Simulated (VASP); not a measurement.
# Ba3Bi2 (P-3m1) in VASP: notebook, part 2 of 2

VASP 6.6.1. Earlier steps stand in the parts before.

### 3 Single point, PBE

File INCAR:

```
  ALGO = Normal
  EDIFF = 1E-6
  ENCUT = 520
  GGA = PE
  ISIF = 2
  ISMEAR = 0
  LASPH = T
  LCHARG = F
  LREAL = F
  LWAVE = F
  NBANDS = 38
  NELM = 100
  PREC = Accurate
  SIGMA = 0.02
```

File KPOINTS:

```
k-points
0
Gamma
  6 6 6
```

File POSCAR:

```
Ba3Bi2
1.0
    6.0155770890      0.0000000000      0.0000000000
   -3.0077885445      5.2096425775      0.0000000000
    0.0000000000      0.0000000000      7.5591957841
Ba Bi
3 2
Direct
    0.3333333333      0.6666666667      0.8064855020
    0.6666666667      0.3333333333      0.1935144980
    0.0000000000      0.0000000000      0.5000000000
    0.3333333333      0.6666666667      0.2890990717
    0.6666666667      0.3333333333      0.7109009283
```

Potentials or basis: VASP PAW PBE potentials, release 64 (Ba_sv, Bi_d).

The run is started by

```bash
cat potpaw_PBE.64/Ba_sv/POTCAR potpaw_PBE.64/Bi_d/POTCAR > POTCAR
mpirun -np 1 vasp_std > vasp.out
```

It took 10 min on 1 thread of Intel Xeon 8259CL, shared host; peak memory 0.5 GiB.

The run converged. Its results:

```
Free energy   : -18.0445 eV
Pressure      : 0.2 GPa
Largest force : 0.013 eV/Å
```

Forces on the atoms (eV/Å):
```
Ba   0.000  0.000  0.013
Ba   0.000  0.000 -0.013
Ba   0.000  0.000  0.000
Bi   0.000  0.000 -0.001
Bi   0.000  0.000  0.001
```

Stress tensor (GPa, compression positive):
```
0.27 0.00 0.00
0.00 0.27 0.00
0.00 0.00 0.18
```

Levels at points of the mesh, in eV from the Fermi level:
```csv
k point,band 28,band 29,band 30,band 31,band 32,band 33
"(0.00, 0.00, 0.00)",-1.11,-1.11,-0.11,0.24,0.51,0.51
"(0.50, 0.00, 0.00)",-1.03,-0.98,-0.89,0.63,1.10,1.31
"(0.00, 0.00, 0.50)",-1.45,-1.00,-1.00,0.93,0.93,1.11
"(0.50, 0.00, 0.50)",-1.08,-1.01,-0.95,1.07,1.15,1.36
```

Caveat: spin-orbit coupling is left out, which moves the levels of the heavy elements.

### 4 Single point, PBE

File INCAR:

```
  ALGO = Normal
  EDIFF = 1E-6
  ENCUT = 500
  GGA = PE
  GGA_COMPAT = F
  ISIF = 2
  ISMEAR = 0
  LASPH = T
  LCHARG = T
  LELF = T
  LREAL = F
  LVHAR = T
  LWAVE = F
  NBANDS = 38
  NELM = 120
  PREC = Accurate
  SIGMA = 0.2
```

File KPOINTS:

```
k-points
0
Gamma
  4 4 2
```

File POSCAR:

```
Ba3Bi2
1.0
    5.7510412248      0.0000000000      0.0000000000
   -2.8755206124      4.9805477989      0.0000000000
    0.0000000000      0.0000000000      8.5605894309
Ba Bi
3 2
Direct
    0.6666666667      0.3333333333      0.3412206015
    0.3333333333      0.6666666667      0.6587793985
    0.0000000000      0.0000000000      0.0000000000
    0.6666666667      0.3333333333      0.7806536179
    0.3333333333      0.6666666667      0.2193463821
```

Potentials or basis: VASP PAW PBE potentials, release 64 (Ba_sv, Bi_d).

The run is started by

```bash
cat potpaw_PBE.64/Ba_sv/POTCAR potpaw_PBE.64/Bi_d/POTCAR > POTCAR
mpirun -np 1 vasp_std > vasp.out
```

OUTCAR:

```text
EDIFF = 1E-6
   ENCUT = 500
   GGA = PE
   ISIF = 2
   ISMEAR = 0
   LASPH = T
   LREAL = F
   NELM = 120
   PREC = Accurate

 ion  position               nearest neighbor table
   1  0.667  0.333  0.341-   5 3.48   5 3.48   5 3.48   4 3.76   2 4.29   2 4.29   2 4.29   3 4.42
                             3 4.42   3 4.42
   2  0.333  0.667  0.659-   4 3.48   4 3.48   4 3.48   5 3.76   1 4.29   1 4.29   1 4.29   3 4.42
                             3 4.42   3 4.42
   3  0.000  0.000  0.000-   4 3.81   5 3.81   4 3.81   5 3.81   4 3.81   5 3.81   1 4.42   2 4.42
[... 518 lines left out ...]
  -------------------------------------------------------------------------------------
  Total        0.6544423      0.6544423      0.0427448      0.0000000      0.0000000      0.0000000
  in kB        4.2761672      4.2761672      0.2792975      0.0000000      0.0000000      0.0000000
  external PRESSURE =       2.9438773 kB  Pullay stress =       0.0000000 kB

 VOLUME and BASIS-vectors are now :
 -----------------------------------------------------------------------------
  energy-cutoff  :      500.00
  volume of cell :      245.20
      direct lattice vectors                 reciprocal lattice vectors
     5.751041225  0.000000000  0.000000000     0.173881557  0.100390563  0.000000000
    -2.875520612  4.980547799  0.000000000     0.000000000  0.200781127  0.000000000
     0.000000000  0.000000000  8.560589431     0.000000000  0.000000000  0.116814386

 POSITION                                       TOTAL-FORCE (eV/Angst)
 -----------------------------------------------------------------------------------
      2.87552      1.66018      2.92105         0.000000     -0.000000     -0.001286
     -0.00000      3.32037      5.63954        -0.000000      0.000000      0.001286
      0.00000      0.00000      0.00000        -0.000000      0.000000      0.000000
      2.87552      1.66018      6.68286         0.000000      0.000000      0.026972
     -0.00000      3.32037      1.87773        -0.000000      0.000000     -0.026972
 -----------------------------------------------------------------------------------
    total drift:                                0.000000      0.000000     -0.000000

  FREE ENERGIE OF THE ION-ELECTRON SYSTEM (eV)
  ---------------------------------------------------
  free  energy   TOTEN  =       -17.9546716468 eV

  energy  without entropy=      -17.9545800516  energy(sigma->0) =      -17.95462585
```

stdout:

```text
POSCAR found type information on POSCAR BaBi
 POSCAR found :  2 types and       5 ions
 scaLAPACK will be used
 LDA part: xc-table for (Slater+PW92), standard interpolation
 POSCAR, INCAR and KPOINTS ok, starting setup
 FFT: planning ... GRIDC
 FFT: planning ... GRID_SOFT
 FFT: planning ... GRID
 WAVECAR not read
 entering main loop
```

Run time: 63 s. Hardware: 1 thread of Intel Xeon 8481C, shared host; peak memory 0.34 GiB.

What came out:

```yaml
Free_energy: -17.9547 eV
Pressure: 0.3 GPa
Largest_force: 0.027 eV/Å
Band_gap_on_the_k_mesh: 0.92 eV
```

Forces in eV/Å, atoms in the order of the input:
```
Ba   0.000  0.000 -0.001
Ba   0.000  0.000  0.001
Ba   0.000  0.000  0.000
Bi   0.000  0.000  0.027
Bi   0.000  0.000 -0.027
```

Levels at points of the mesh, in eV from the valence-band top:
| k point | band 28 | band 29 | band 30 | band 31 | band 32 | band 33 |
| --- | --- | --- | --- | --- | --- | --- |
| (0.00, 0.00, 0.00) | -0.49 | -0.49 | 0.00 | 0.92 | 1.41 | 1.41 |
| (0.50, 0.00, 0.00) | -0.38 | -0.34 | -0.15 | 1.17 | 1.83 | 2.11 |
| (0.00, 0.00, 0.50) | -0.67 | -0.23 | -0.23 | 1.90 | 1.98 | 1.98 |
| (0.50, 0.00, 0.50) | -0.35 | -0.25 | -0.17 | 1.75 | 1.78 | 1.90 |

Caveat: spin-orbit coupling is left out, which moves the levels of the heavy elements.

### 5 Overview

| cell | k mesh | cutoff (eV) | smearing | gap on the mesh (eV) | pressure (GPa) | largest force (eV/Å) |
| --- | --- | --- | --- | --- | --- | --- |
| a = 7.325, b = 7.325, c = 13.292 Å, angles 90.0, 90.0, 120.0°, 10 atoms, atomic positions A | 3 × 3 × 2 | 520 | gaussian 0.2 eV | none | 0.3 | 0.06 |
| a = 6.016, b = 6.016, c = 7.559 Å, angles 90.0, 90.0, 120.0°, 5 atoms, atomic positions B | 6 × 6 × 6 | 520 | gaussian 0.02 eV | - | 0.2 | 0.01 |
| a = 5.751, b = 5.751, c = 8.561 Å, angles 90.0, 90.0, 120.0°, 5 atoms, atomic positions C | 4 × 4 × 2 | 500 | gaussian 0.2 eV | 0.92 | 0.3 | 0.03 |

Alike in all rows: task single point; level PBE; potentials or basis VASP PAW PBE potentials, release 64 (Ba_sv, Bi_d); no spin polarisation.

Caveats: spin-orbit coupling is left out, which moves the levels of the heavy elements.

Absolute energies hang on the potentials; compare differences alone.
